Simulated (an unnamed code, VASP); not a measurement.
# One calculation of SiS3, two programs

Contents of POSCAR:

```
SiS3
1.0
    6.1065230611      0.0000000000      0.0000000000
   -3.0532615306      5.2884040997      0.0000000000
    0.0000000000      0.0000000000      4.9014269462
Si S
2 6
Direct
    0.3333333333      0.6666666667      0.2500000000
    0.6666666667      0.3333333333      0.7500000000
    0.8330000000      0.6660000000      0.2500000000
    0.1670000000      0.8330000000      0.7500000000
    0.3340000000      0.1670000000      0.2500000000
    0.1670000000      0.3340000000      0.7500000000
    0.8330000000      0.1670000000      0.2500000000
    0.6660000000      0.8330000000      0.7500000000
```

INCAR.step1

```
ALGO = Normal ; EDIFF = 1E-4
ENCUT = 520 ; GGA = PE
ISMEAR = 0 ; LASPH = T
LCHARG = F ; LREAL = F
LWAVE = T ; NBANDS = 32
NELM = 60 ; PREC = Accurate
SIGMA = 0.1
```

The input INCAR.step2:

```
ALGO = Normal ; EDIFF = 1E-6
ENCUT = 520 ; ISIF = 2
ISMEAR = 0 ; ISTART = 1
LASPH = T ; LCHARG = F
LMIXTAU = T ; LREAL = F
LWAVE = F ; METAGGA = R2SCAN
NBANDS = 32 ; NELM = 60
PREC = Accurate ; SIGMA = 0.1
```

The input KPOINTS:

```
k-points
0
Gamma
  3 3 4
```

Input for the unnamed code:

```yaml
crystal:
  lattice:
    - [6.1065230611, 0.0, 0.0]
    - [-3.0532615306, 5.2884040997, 0.0]
    - [0.0, 0.0, 4.9014269462]
  atoms:
    - { symbol: Si, position: [0.3333333333, 0.6666666667, 0.25] }
    - { symbol: Si, position: [0.6666666667, 0.3333333333, 0.75] }
    - { symbol: S, position: [0.833, 0.666, 0.25] }
    - { symbol: S, position: [0.167, 0.833, 0.75] }
    - { symbol: S, position: [0.334, 0.167, 0.25] }
    - { symbol: S, position: [0.167, 0.334, 0.75] }
    - { symbol: S, position: [0.833, 0.167, 0.25] }
    - { symbol: S, position: [0.666, 0.833, 0.75] }
basis:
  ecutwfc: 500
kpoints:
  mp_grid: { grid: [3, 3, 4] }
hamiltonian:
  xc: r2scan
scf:
  occupations: { method: gaussian, width: 0.1 }
  lower_state_search: "off"
output:
  forces: true
  stress: true
  eigenvalues: true
```

Alike in both runs: task single point; functional r2SCAN; k mesh 3 × 3 × 4; occupations gaussian, width 0.1 eV; no spin polarisation.

```csv
,VASP,unnamed code
version,VASP 6.6.1,unnamed code
potentials or method,"VASP PAW PBE potentials, release 64 (Si, S)","scalar-relativistic, plane waves, PAW"
plane-wave cutoff (eV),520,500
valence electrons in the cell,44,44
```

VASP gave:

| Item | Value |
| --- | --- |
| gap on the k mesh at the Fermi level (eV) | none |
| pressure (GPa) | -9.8 |
| traceless stress, the component that is largest in VASP (GPa) | 1.53 |
| rms of the force components (eV/Å) | 0.309 |

Question: Estimate the unnamed code's values.

Answer: gap on the k mesh at the Fermi level (eV): none; pressure (GPa): -9.7; traceless stress, the component that is largest in VASP (GPa): 1.55; rms of the force components (eV/Å): 0.309.

VASP's potentials were made for PBE, not for r2SCAN. Atom by atom the forces differ by 0.001 eV/Å (rms over components). A gap of «none» marks a metal or a gap that the smearing closes.

The k mesh is coarse, so the values compare programs but aren't converged.

Cost of the runs:

- unnamed code: 4 s of wall time on 1 thread of an Intel Xeon 6975P-C (Granite Rapids), started by `dft run input.yaml --threads 1 --pin off --max-ram 2560MiB --backend cpu --events-out ev --progress --plain --runs-dir out`.

Each run was timed once on a host shared with other jobs, which can slow it. A time includes anything else that the run computed. The unnamed code was a development build. These times show the scale of the cost.
